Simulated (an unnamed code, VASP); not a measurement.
Na: VASP beside the unnamed code

INCAR

```
SYSTEM = Na
PREC = Accurate ; ENCUT = 520
EDIFF = 1E-7 ; ISMEAR = -1
SIGMA = 0.001 ; LREAL = .False.
LASPH = .True. ; NELM = 150
ALGO = Normal ; ISIF = 2
LWAVE = .False. ; LCHARG = .True.
ISPIN = 2 ; MAGMOM = 0.2 0.2
LORBIT = 11 ; LELF = .True.
LVHAR = .True. ; NBANDS = 18
```

KPOINTS

```
Automatic mesh
0
Gamma
  12 12 7
  0 0 0
```

File POSCAR:

```
Na
1.0
    3.5250413223      0.0000000000      0.0000000000
   -1.7625206612      3.0527753345      0.0000000000
    0.0000000000      0.0000000000      5.7105669422
Na
2
Direct
    0.3333333333      0.6666666667      0.2500000000
    0.6666666667      0.3333333333      0.7500000000
```

Input for the unnamed code:

```yaml
crystal:
  lattice:
    - [3.5250413223, 0.0, 0.0]
    - [-1.7625206612, 3.0527753345, 0.0]
    - [0.0, 0.0, 5.7105669422]
  atoms:
    - { symbol: Na, position: [0.3333333333, 0.6666666667, 0.25], spin: 0.2 }
    - { symbol: Na, position: [0.6666666667, 0.3333333333, 0.75], spin: 0.2 }
kpoints:
  mp_grid: { grid: [12, 12, 7] }
scf:
  occupations: { method: fermi_dirac, width: 0.001 }
hamiltonian:
  xc: lda
  pseudopotentials: { kind: all_electron, datasets: crystal }
output:
  forces: true
  stress: true
  eigenvalues: true
magnetization:
  spin_polarized: true
```

Alike in both runs: task single point; functional LDA; k mesh 12 × 12 × 7; occupations fermi-dirac, width 0.001 eV; collinear spin.

|  | VASP | unnamed code |
| --- | --- | --- |
| version | VASP 6.6.1 | unnamed code |
| potentials or method | VASP PAW LDA potentials, release 64 (Na_pv), cutoff 520 eV | all-electron PAW with datasets made for the crystal, scalar-relativistic |

|  | VASP | unnamed code | unnamed code less VASP |
| --- | --- | --- | --- |
| gap on the k mesh at the Fermi level (eV) | none | none | - |
| pressure (GPa) | 0.9 | 0.9 | +0.02 |
| traceless stress, the component that is largest in VASP (GPa) | -0.15 | -0.15 | -0.001 |
| net moment per atom (μB) | 0.00 | 0.00 | 0.000 |

LDA's correlation is that of Perdew and Zunger in VASP and of Perdew and Wang (1992) in the unnamed code. A gap of «none» marks a metal or a gap that the smearing closes. The unnamed code ran all-electron here, and VASP with PAW potentials. The unnamed code's warnings: filled band counts differ across k points, seeded moment not kept.

How long it took:

- unnamed code: 22 s of wall time on 1 thread of an Arm Neoverse V2, started by `dft run input.yaml --threads 1 --pin off --max-ram 2048MiB --backend cpu --events-out ev --progress --plain --runs-dir out`.

Each run was timed once on a shared host, so it is rough. A run may also have computed things that aren't shown. The unnamed code was a development build.
